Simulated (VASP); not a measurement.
A run of VASP 6.6.1:

Contents of INCAR:

```
SYSTEM = InP
PREC = Accurate ; ENCUT = 500
EDIFF = 1E-6 ; ISMEAR = 0
SIGMA = 0.01 ; LREAL = .FALSE.
LASPH = .TRUE. ; NELM = 120
ALGO = Normal ; ISIF = 2
LWAVE = .FALSE. ; LCHARG = .FALSE.
GGA = PE ; NBANDS = 16
GGA_COMPAT = .FALSE.
```

Contents of KPOINTS:

```
regular mesh
0
G
  6 6 6
  0 0 0
```

File POSCAR:

```
InP
1.0
    0.0000000000      2.9537876348      2.9537876348
    2.9537876348      0.0000000000      2.9537876348
    2.9537876348      2.9537876348      0.0000000000
In P
1 1
Direct
    0.0000000000      0.0000000000      0.0000000000
    0.2500000000      0.2500000000      0.2500000000
```

Potentials or basis: VASP PAW PBE potentials, release 64 (In_d, P).

The run is started by

```console
$ cat potpaw_PBE.64/In_d/POTCAR potpaw_PBE.64/P/POTCAR > POTCAR
$ mpirun -np 1 vasp_std > vasp.out
```

Hardware: 1 thread of Intel(R) Xeon(R) Platinum 8375C CPU @ 2.90GHz (Ice Lake) (shared host).

**Question.** How long does it take, and how much memory?

**Answer.** It took 11 s on 1 thread of Intel(R) Xeon(R) Platinum 8375C CPU @ 2.90GHz (Ice Lake) (shared host), peak memory 0.16 GiB. Counts: scf iterations 12, k points 16.
